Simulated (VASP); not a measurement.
Here is a VASP 6.6.1 calculation.

Contents of INCAR:

```
PREC = Accurate ; ENCUT = 600
EDIFF = 1E-6 ; ISMEAR = 0
SIGMA = 0.1 ; LREAL = False
LASPH = True ; NELM = 120
ALGO = Normal ; ISIF = 2
LWAVE = False ; LCHARG = False
GGA = PS ; IVDW = 12
NBANDS = 12 ; GGA_COMPAT = False
```

KPOINTS

```
Automatic mesh
0
Gamma
  20 20 20
```

File POSCAR:

```
Cu
1.0
    0.0000000000      1.7548243707      1.7548243707
    1.7548243707      0.0000000000      1.7548243707
    1.7548243707      1.7548243707      0.0000000000
Cu
1
Direct
    0.0000000000      0.0000000000      0.0000000000
```

Potentials or basis: VASP PAW PBE potentials, release 64 (Cu).

Run with:

```console
$ cat potpaw_PBE.64/Cu/POTCAR > POTCAR
$ mpirun -np 1 vasp_std > vasp.out
```

**Question.** Estimate the band gap on the k mesh.

**Answer.** Zero (an odd number of electrons rules out a gap without spin polarisation).

**Question.** Estimate the pressure.

**Answer.** 0.9 GPa.

Caveat: the PAW data sets were made with another functional, which shifts forces and pressure a little.

Time and hardware: the PBEsol+D3(BJ) single point behind this took 29 s on one MPI rank of Intel Xeon (Emerald Rapids). The host was shared with other jobs.
